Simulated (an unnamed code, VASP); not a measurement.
# C in VASP and in the unnamed code

Contents of INCAR:

```
SYSTEM = C
  PREC = Accurate
  ENCUT = 600
  EDIFF = 1E-6
  ISMEAR = 0
  SIGMA = 0.15
  LREAL = .False.
  LASPH = .True.
  NELM = 120
  ALGO = Normal
  ISIF = 2
  LWAVE = .False.
  LCHARG = .False.
  GGA = PE
  NBANDS = 36
  GGA_COMPAT = .False.
```

The input KPOINTS:

```
regular mesh
0
Gamma
  18 18 2
  0 0 0
```

POSCAR

```
C
1.0
    2.4074891903      0.0000000000      0.0000000000
   -1.2037445952      2.0849467981      0.0000000000
    0.0000000000      0.0000000000     31.1840639849
C
12
Direct
    0.6666666667      0.3333333333      0.9805841193
    0.6666666667      0.3333333333      0.4752331672
    0.6666666667      0.3333333333      0.7561001628
    0.6666666667      0.3333333333      0.2507492107
    0.0000000000      0.0000000000      0.6156666650
    0.3333333333      0.6666666667      0.2561001628
    0.0000000000      0.0000000000      0.1156666650
    0.6666666667      0.3333333333      0.6156666650
    0.3333333333      0.6666666667      0.7507492107
    0.3333333333      0.6666666667      0.1156666650
    0.3333333333      0.6666666667      0.4805841193
    0.3333333333      0.6666666667      0.9752331672
```

Input for the unnamed code:

```yaml
crystal:
  lattice:
    - [2.4074891903, 0.0, 0.0]
    - [-1.2037445952, 2.0849467981, 0.0]
    - [0.0, 0.0, 31.1840639849]
  atoms:
    - { symbol: C, position: [0.6666666667, 0.3333333333, 0.9805841193] }
    - { symbol: C, position: [0.6666666667, 0.3333333333, 0.4752331672] }
    - { symbol: C, position: [0.6666666667, 0.3333333333, 0.7561001628] }
    - { symbol: C, position: [0.6666666667, 0.3333333333, 0.2507492107] }
    - { symbol: C, position: [0.0, 0.0, 0.615666665] }
    - { symbol: C, position: [0.3333333333, 0.6666666667, 0.2561001628] }
    - { symbol: C, position: [0.0, 0.0, 0.115666665] }
    - { symbol: C, position: [0.6666666667, 0.3333333333, 0.615666665] }
    - { symbol: C, position: [0.3333333333, 0.6666666667, 0.7507492107] }
    - { symbol: C, position: [0.3333333333, 0.6666666667, 0.115666665] }
    - { symbol: C, position: [0.3333333333, 0.6666666667, 0.4805841193] }
    - { symbol: C, position: [0.3333333333, 0.6666666667, 0.9752331672] }
basis:
  ecutwfc: 520.0
kpoints:
  mp_grid: { grid: [18, 18, 2] }
hamiltonian:
  xc: pbe
  pseudopotentials: { kind: paw, paw: { folder: soft_1 } }
scf:
  occupations: { method: gaussian, width: 0.15 }
output:
  forces: true
  stress: true
  eigenvalues: true
```

Alike in both runs: task single point; functional PBE; k mesh 18 × 18 × 2; occupations gaussian, width 0.15 eV; no spin polarisation.

```csv
,VASP,unnamed code
version,VASP 6.6.1,unnamed code
potentials or method,"VASP PAW PBE potentials, release 64 (C)","scalar-relativistic, plane waves, PAW"
plane-wave cutoff (eV),600,520
valence electrons in the cell,48,48
```

|  | VASP | unnamed code | unnamed code less VASP |
| --- | --- | --- | --- |
| gap on the k mesh at the Fermi level (eV) | none | none | - |
| rms of the force components (eV/Å) | 1.307 | 1.311 | +0.0043 |

Atom by atom the forces differ by 0.004 eV/Å (rms over components). A gap of «none» marks a metal or a gap that the smearing closes. With one functional, cell and mesh, what is left measures potentials, basis and numerics.

How long it took:

|  | VASP | unnamed code |
| --- | --- | --- |
| wall time | not given | 9.5 s |
| run on | 1 core | 4 threads |
| processor | virtual AMD Turin | Arm Neoverse V2 |
| launch command | `mpirun -np 1 vasp_std > vasp.out` | `dft run input.yaml --threads 4 --pin off --max-ram 8192MiB --backend cpu --events-out ev --progress --plain --runs-dir out` |

Each run was timed once on a shared host, so it is rough. A run may also have computed things that aren't shown. The unnamed code was a development build. These times show the scale of the cost.
